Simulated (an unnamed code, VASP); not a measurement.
**Ni, level by level in two programs**

```
Ni
1.0
     2.44802    0.00000    0.00000
    -1.22401    2.12005    0.00000
     0.00000    0.00000    4.07281
Ni
2
Direct
  0.66667 0.33333 0.75000
  0.33333 0.66667 0.25000
```

Single points on this cell with VASP 6.6.1 and the unnamed code. Each row is one pair of runs. Alike in all rows: spin: collinear, typed start.

| level | k mesh | smearing | VASP's potentials, cutoff | unnamed code's potentials, cutoff | gap on the k mesh at the Fermi level (eV), VASP | gap on the k mesh at the Fermi level (eV), the unnamed code | pressure (GPa), VASP | pressure (GPa), the unnamed code | net moment per atom (μB), VASP | net moment per atom (μB), the unnamed code |
| --- | --- | --- | --- | --- | --- | --- | --- | --- | --- | --- |
| PBE | 12 × 12 × 7 | gaussian, width 0.017 eV | VASP PAW PBE potentials, release 64 (Ni_sv_GW), 690 eV | unnamed-code PAW, 420 eV | ? | none | ? | 7.3 | ? | 0.67 |
| PBE | 12 × 12 × 7 | gaussian, width 0.024 eV | VASP PAW PBE potentials, release 64 (Ni_sv_GW), 690 eV | unnamed-code PAW, 420 eV | none | none | 6.0 | 7.3 | 0.67 | 0.67 |
| PBE | 12 × 12 × 7 | gaussian, width 0.019 eV | VASP PAW PBE potentials, release 64 (Ni_sv_GW), 690 eV | unnamed-code PAW, 420 eV | none | none | 6.2 | 7.3 | 0.67 | 0.67 |
| PBE | 12 × 12 × 7 | gaussian, width 0.028 eV | VASP PAW PBE potentials, release 64 (Ni_sv_GW), 690 eV | unnamed-code PAW, 420 eV | none | none | 6.0 | 7.3 | 0.66 | 0.67 |
| PBE | 12 × 12 × 7 | fermi-dirac, width 0.05 eV | VASP PAW PBE potentials, release 64 (Ni_sv_GW), 690 eV | unnamed-code PAW, 420 eV | none | none | 6.1 | 7.3 | 0.65 | 0.65 |
| PBE | 12 × 12 × 7 | gaussian, width 0.016 eV | VASP PAW PBE potentials, release 64 (Ni_sv_GW), 690 eV | unnamed-code PAW, 420 eV | none | none | 6.3 | 7.3 | 0.67 | 0.67 |
| B3LYP | 6 × 6 × 4 | fermi-dirac, width 0.05 eV | VASP PAW PBE potentials, release 64 (Ni), 520 eV | unnamed-code PAW, 420 eV | none | none | 9.2 | 8.8 | 0.68 | 0.68 |
| r2SCAN0 | 6 × 6 × 4 | fermi-dirac, width 0.05 eV | VASP PAW PBE potentials, release 64 (Ni), 520 eV | unnamed-code PAW, 500 eV | none | none | -4.0 | -4.8 | 0.76 | 0.76 |

Q: Fill in what VASP gave in row 1.

A: gap on the k mesh at the Fermi level (eV): none; pressure (GPa): 6.3; net moment per atom (μB): 0.67.

VASP's potentials hold 20 valence electrons a cell and the unnamed code's 36 in some rows, so a difference there can come from the potentials and not from the codes.

A gap of «none» marks a metal or a gap that the smearing closes.

The k mesh is coarse in some rows, so the values compare programs but aren't converged. Noted on the unnamed code's runs: the magnetic or orbital state may not be the lowest.

Wall times: PBE single point in the unnamed code (6 runs), 3.3 to 4.3 s each on 2 threads; B3LYP single point in the unnamed code, 43 s on 2 threads; r2SCAN0 single point in the unnamed code, 66 s on one NVIDIA H100 GPU, with 2 threads. They ran on 1 to 2 threads or MPI ranks of various AMD EPYC, Arm Neoverse and Intel Xeon processors, plus one NVIDIA H100 GPU for one of the runs. The hosts were shared, so the times are rough. The unnamed code was a development build.
